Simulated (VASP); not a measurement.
# Cr in VASP: relaxation of the atoms with PBE

Aim: the relaxation of the atoms of Cr with PBE.

All numbers are computed with VASP 6.6.1; they aren't measurements. Logs are shortened: lines on timing, memory, paths and dates and some standing lists are left out, and cuts for length are marked.

### 1 The cell of the first run

The cell holds a slab with vacuum, 4 atoms: a = 4.028 Å, b = 4.028 Å, c = 15.467 Å, α = 90.00°, β = 90.00°, γ = 120.00°.

### 2 Relaxation of the atoms, PBE, collinear spin, ferromagnetic start

INCAR

```
ALGO = Normal
DIPOL = 0.5 0.5 0.500
EDIFF = 1E-7
EDIFFG = -0.01
ENCUT = 450
GGA = PE
GGA_COMPAT = F
IBRION = 2
IDIPOL = 3
ISIF = 2
ISMEAR = -1
ISPIN = 2
KPAR = 4
LASPH = T
LCHARG = F
LDIPOL = T
LMAXMIX = 4
LORBIT = 11
LREAL = F
LWAVE = F
MAGMOM = 2 2 2 2
NELM = 200
NELMDL = -8
NELMIN = 4
NSW = 60
PREC = Accurate
SIGMA = 0.08
```

KPOINTS

```
k-points
0
Gamma
  10 10 1
```

POSCAR

```
Cr
1.0
    4.0283716202      0.0000000000      0.0000000000
   -2.0141858101      3.4886721590      0.0000000000
    0.0000000000      0.0000000000     15.4669000000
Cr
4
Direct
    0.0000000000      0.0000000000      0.4202534528
    0.3333333340      0.6666666660      0.4734178174
    0.6666666670      0.3333333330      0.5265821823
    0.0000000000      0.0000000000      0.5797465472
```

Potentials or basis: VASP PAW PBE potentials, release 64 (Cr_pv).

The run is started by

```sh
> cat potpaw_PBE.64/Cr_pv/POTCAR > POTCAR
> mpirun -np 4 vasp_std > vasp.out
```

OUTCAR:

```text
EDIFF = 1E-7
   EDIFFG = -0.01
   ENCUT = 450
   GGA = PE
   IBRION = 2
   ISIF = 2
   ISMEAR = -1
   ISPIN = 2
   LASPH = T
   LORBIT = 11
   LREAL = F
   NELM = 200
   NELMDL = -8
   NELMIN = 4
   NSW = 60
   PREC = Accurate

 ion  position               nearest neighbor table
   1  0.000  0.000  0.420-   2 2.47   2 2.47   4 2.47   2 2.47   3 2.85   3 2.85   3 2.85
   2  0.333  0.667  0.473-   1 2.47   1 2.47   3 2.47   3 2.47   3 2.47   1 2.47   4 2.85   4 2.85
                             4 2.85
   3  0.667  0.333  0.527-   2 2.47   4 2.47   2 2.47   4 2.47   2 2.47   4 2.47   1 2.85   1 2.85
                             1 2.85
   4  0.000  0.000  0.580-   3 2.47   1 2.47   3 2.47   3 2.47   2 2.85   2 2.85   2 2.85

  LATTYP: Found a hexagonal cell.
 ALAT       =     4.0283716202
 C/A-ratio  =     3.8394918489

  Lattice vectors:

 A1 = (   4.0283716202,   0.0000000000,   0.0000000000)
 A2 = (  -2.0141858101,   3.4886721590,   0.0000000000)
 A3 = (   0.0000000000,   0.0000000000,  15.4669000000)

Analysis of symmetry for initial positions (statically):
=====================================================================
 Subroutine PRICEL returns:
 Original cell was already a primitive cell.

 Routine SETGRP: Setting up the symmetry group for a
 hexagonal supercell.

 Subroutine GETGRP returns: Found 12 space group operations
 (whereof 12 operations were pure point group operations)
 out of a pool of 24 trial point group operations.

The static configuration has the point symmetry D_3d.

Analysis of symmetry for dynamics (positions and initial velocities):
=====================================================================
 Subroutine PRICEL returns:
 Original cell was already a primitive cell.

 Routine SETGRP: Setting up the symmetry group for a
 hexagonal supercell.

 Subroutine GETGRP returns: Found 12 space group operations
 (whereof 12 operations were pure point group operations)
 out of a pool of 24 trial point group operations.

The dynamic configuration has the point symmetry D_3d.

Analysis of structural, dynamic, and magnetic symmetry:
=====================================================================
 Subroutine PRICEL returns:
 Original cell was already a primitive cell.

 Routine SETGRP: Setting up the symmetry group for a
[... 137 lines left out ...]

--------------------------------------- Ionic step        1  -------------------------------------------

 number of electron      48.0000007 magnetization       3.1832111

 Free energy of the ion-electron system (eV)
  ---------------------------------------------------
  ext. energy  EPLUGINS =         0.00000000
  ---------------------------------------------------
  free energy    TOTEN  =       -31.69011673 eV

  energy without entropy =      -31.55916886  energy(sigma->0) =      -31.62464280

------------------------ aborting loop because EDIFF is reached ----------------------------------------

  FORCE on cell =-STRESS in cart. coord.  units (eV):
  Direction    XX          YY          ZZ          XY          YZ          ZX
  --------------------------------------------------------------------------------------
  -------------------------------------------------------------------------------------
  Total       -5.4536530     -5.4536530      0.6045543     -0.0000000      0.0000000      0.0000000
  in kB      -40.1980623    -40.1980623      4.4560792     -0.0000000      0.0000000      0.0000000
  external PRESSURE =     -25.3133484 kB  Pullay stress =       0.0000000 kB
[... 139 lines left out ...]
--------------------------------------- Ionic step        5  -------------------------------------------

 number of electron      47.9999999 magnetization       3.8299646

 dipolmoment           0.000000      0.000000      0.000000 electrons x Angstroem

 Free energy of the ion-electron system (eV)
  ---------------------------------------------------
  ext. energy  EPLUGINS =         0.00000000
  ---------------------------------------------------
  free energy    TOTEN  =       -32.02179903 eV

  energy without entropy =      -31.89078574  energy(sigma->0) =      -31.95629238

 E-fermi :  -0.7001     XC(G=0):  -4.5239

 val. band max:       -0.7239982592   @ k =   0.3000   0.2000   0.0000
 cond. band min:      -0.6979829833   @ k =   0.4000   0.1000   0.0000
 fundamental gap:      0.0260152759
 Fermi energy:        -0.7000727073

 spin component 1

 k-point     1 :       0.0000    0.0000    0.0000
  band No.  band energies     occupation
      1     -44.8415      1.00000
      2     -44.7850      1.00000
      3     -44.7850      1.00000
      4     -44.7634      1.00000
      5     -44.7634      1.00000
      6     -44.7031      1.00000
[... 479 lines left out ...]
     31       0.3039      0.00000
     32       1.0140      0.00000
 Fermi energy:        -0.7000727073

 spin component 2

 k-point     1 :       0.0000    0.0000    0.0000
  band No.  band energies     occupation
      1     -44.4239      1.00000
      2     -44.4239      1.00000
      3     -44.1576      1.00000
      4     -44.0541      1.00000
      5     -43.8774      1.00000
      6     -43.8774      1.00000
[... 479 lines left out ...]
     31       1.7288      0.00000
     32       1.7489      0.00000

------------------------ aborting loop because EDIFF is reached ----------------------------------------

 vacuum level on the upper side and lower side of the slab       (xc-potential included)        -0.172        -0.172

  FORCE on cell =-STRESS in cart. coord.  units (eV):
  Direction    XX          YY          ZZ          XY          YZ          ZX
  --------------------------------------------------------------------------------------
  -------------------------------------------------------------------------------------
  Total       -4.6895496     -4.6895496     -0.2521854      0.0000000      0.0000000      0.0000000
  in kB      -34.5659699    -34.5659699     -1.8588208      0.0000000      0.0000000      0.0000000
  external PRESSURE =     -23.6635869 kB  Pullay stress =       0.0000000 kB
[... 19 lines left out ...]
  FREE ENERGIE OF THE ION-ELECTRON SYSTEM (eV)
  ---------------------------------------------------
  free  energy   TOTEN  =       -32.0217990279 eV

  energy  without entropy=      -31.8907857380  energy(sigma->0) =      -31.95629238

 reached required accuracy - stopping structural energy minimisation

 vacuum level on the upper side and lower side of the slab         3.122         3.122

 total charge

# of ion       s       p       d       tot
------------------------------------------
    1        0.341   6.162   4.075  10.577
    2        0.433   6.283   4.204  10.920
    3        0.433   6.283   4.204  10.920
    4        0.341   6.162   4.075  10.577
--------------------------------------------------
tot          1.547  24.890  16.557  42.994

 magnetization (x)

# of ion       s       p       d       tot
------------------------------------------
    1        0.045   0.020   3.109   3.174
    2       -0.053  -0.047  -1.399  -1.499
    3       -0.053  -0.047  -1.399  -1.499
    4        0.045   0.020   3.109   3.174
--------------------------------------------------
tot         -0.017  -0.053   3.420   3.350
```

OSZICAR:

```text
N       E                     dE             d eps       ncg     rms          rms(c)
DAV:   1     0.374866448500E+03    0.37487E+03   -0.27457E+04  2504   0.120E+03
DAV:   2    -0.193226529255E+02   -0.39419E+03   -0.38490E+03  1888   0.381E+02
DAV:   3    -0.358525531808E+02   -0.16530E+02   -0.16060E+02  2528   0.829E+01
[... 188 lines left out ...]
DAV:  16    -0.320217972702E+02   -0.96378E-06   -0.15000E-08  1192   0.381E-04    0.116E-04
DAV:  17    -0.320217980760E+02   -0.80578E-06   -0.17026E-08  1192   0.277E-04    0.759E-05
DAV:  18    -0.320217988578E+02   -0.78186E-06   -0.32190E-08  1184   0.281E-04    0.446E-05
DAV:  19    -0.320217989854E+02   -0.12760E-06   -0.43501E-09  1128   0.172E-04    0.394E-05
DAV:  20    -0.320217990279E+02   -0.42450E-07   -0.31196E-09  1136   0.140E-04
   5 F= -.32021799E+02 E0= -.31956292E+02  d E =-.331682E+00  mag=     3.8300
```

CONTCAR:

```text
Cr
   1.00000000000000
     4.0283716201999997    0.0000000000000000    0.0000000000000000
    -2.0141858100999999    3.4886721590000001    0.0000000000000000
     0.0000000000000000    0.0000000000000000   15.4669000000000008
  Cr
     4
Direct
     0.0000000000000000    0.0000000000000000    0.4133864137409686
     0.3333333340000024    0.6666666659999976    0.4855891105904895
     0.6666666670000012    0.3333333329999988    0.5144108891095052
     0.0000000000000000    0.0000000000000000    0.5866135862590315

  0.00000000E+00  0.00000000E+00  0.00000000E+00
  0.00000000E+00  0.00000000E+00  0.00000000E+00
  0.00000000E+00  0.00000000E+00  0.00000000E+00
  0.00000000E+00  0.00000000E+00  0.00000000E+00
```

Wall time 11 min (4 MPI ranks of Intel Xeon Platinum 8259CL at 2.50GHz (Skylake/Cascade Lake), shared host); peak memory 0.42 GiB.

What came out:

* Free energy: -32.0218 eV
* Energy gained by relaxing: 82.9 meV/atom
* Ionic steps: 5
* Largest force after relaxing: 0.008 eV/Å
* Net moment: 3.83 μB per cell
* Site moments: Cr +3.17, -1.50 (each value once) μB
* Valence electrons inside the program's atomic spheres: Cr 10.58, 10.92 (each value once)

Forces in eV/Å, atoms in the order of the input:
```
Cr   0.000  0.000 -0.008
Cr   0.000  0.000 -0.004
Cr   0.000  0.000  0.004
Cr   0.000  0.000  0.008
```

Step by step:
```csv
step,energy change (eV),largest force (eV/Å),pressure (GPa)
1,0.0000,1.5393,-2.53
2,-0.2274,0.8518,-2.56
3,-0.3280,0.1328,-2.43
4,-0.3314,0.0344,-2.39
5,-0.3317,0.0077,-2.37
```

Final structure:
```cif
data_structure
_symmetry_space_group_name_H-M 'P 1'
_symmetry_Int_Tables_number 1
_cell_length_a 4.0284
_cell_length_b 4.0284
_cell_length_c 15.4669
_cell_angle_alpha 90.000
_cell_angle_beta 90.000
_cell_angle_gamma 120.000
_cell_volume 217.37
loop_
_atom_site_label
_atom_site_type_symbol
_atom_site_fract_x
_atom_site_fract_y
_atom_site_fract_z
_atom_site_occupancy
Cr1 Cr 0.00000 0.00000 0.41339 1
Cr2 Cr 0.33333 0.66667 0.48559 1
Cr3 Cr 0.66667 0.33333 0.51441 1
Cr4 Cr 0.00000 0.00000 0.58661 1
```
